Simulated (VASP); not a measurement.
Al5As:

```
CELL_PARAMETERS angstrom
4.27605 -2.49029 0.00000
4.27605 2.49029 0.00000
-2.59415 0.00000 4.80357
ATOMIC_POSITIONS crystal
Al 0.00096 0.33261 0.50345
Al 0.33273 0.66727 0.50000
Al 0.66739 0.99904 0.49655
Al 0.82944 0.82969 0.99205
Al 0.17031 0.17056 0.00795
As 0.49918 0.50082 0.00000
```

The cell was generated, and may not be a known phase.

| Quantity | Value |
| --- | --- |
| Program | VASP 6.6.1 |
| Task | relaxation of cell and atoms |
| Functional | PBE |
| Potentials or basis | VASP PAW PBE potentials, release 64 (Al, As) |
| Cutoff | 500 eV |
| k mesh | 8 × 8 × 6 |
| Occupations | gaussian, width 0.1 eV |
| Spin | no spin polarisation |

At the start: pressure 0.4 GPa; volume 17.05 Å³/atom.

Task: Where does the relaxation end?

Result: Over 28 steps the energy falls by 3.6 meV/atom and the volume is 17.20 Å³/atom (+0.9 %); space group C2 (No. 5, to 0.1 Å) before and after.

The path:
```csv
step,energy change (eV),largest force (eV/Å),pressure (GPa),volume (Å³)
1,0.0000,0.1328,0.44,102.30
2,-0.0051,0.0897,-0.07,103.00
3,-0.0066,0.0518,-0.51,103.65
4,-0.0095,0.0360,-0.16,103.14
5,-0.0097,0.0366,-0.04,102.98
6,-0.0103,0.0342,0.03,102.87
7,-0.0113,0.0341,0.25,102.58
8,-0.0114,0.0373,0.34,102.46
9,-0.0117,0.0380,0.31,102.51
10,-0.0125,0.0406,0.21,102.67
11,-0.0135,0.0480,0.01,102.99
12,-0.0132,0.0682,-0.35,103.60
13,-0.0138,0.0550,-0.13,103.23
14,-0.0145,0.0493,-0.11,103.21
15,-0.0161,0.0493,-0.03,103.14
16,-0.0145,0.0878,0.20,103.00
17,-0.0164,0.0502,0.02,103.11
18,-0.0172,0.0388,-0.01,103.14
19,-0.0189,0.0368,-0.10,103.25
20,-0.0180,0.0714,-0.25,103.47
21,-0.0192,0.0434,-0.16,103.32
22,-0.0198,0.0446,0.09,102.96
23,-0.0199,0.0449,0.17,102.85
24,-0.0206,0.0385,0.07,103.00
25,-0.0209,0.0403,-0.04,103.17
26,-0.0214,0.0268,-0.01,103.16
27,-0.0217,0.0108,0.02,103.14
28,-0.0218,0.0083,-0.05,103.23
```

Final structure:
```cif
data_structure
_symmetry_space_group_name_H-M 'P 1'
_symmetry_Int_Tables_number 1
_cell_length_a 4.9596
_cell_length_b 4.9596
_cell_length_c 5.2978
_cell_angle_alpha 112.048
_cell_angle_beta 112.048
_cell_angle_gamma 61.747
_cell_volume 103.23
loop_
_atom_site_label
_atom_site_type_symbol
_atom_site_fract_x
_atom_site_fract_y
_atom_site_fract_z
_atom_site_occupancy
Al1 Al 0.98128 0.34202 0.49066 1
Al2 Al 0.31581 0.68419 0.50000 1
Al3 Al 0.65798 0.01872 0.50935 1
Al4 Al 0.84344 0.81577 0.99699 1
Al5 Al 0.18423 0.15656 0.00301 1
As1 As 0.51726 0.48274 0.00000 1
```

Caveat: the highest band is partly filled, so the run has too few bands.

Run time: the PBE cell relaxation behind this (6 atoms in its input) took 37 min of wall time on one MPI rank of virtual AMD Turin. The command was `mpirun -np 1 vasp_std > vasp.out`. The host was shared with other jobs.
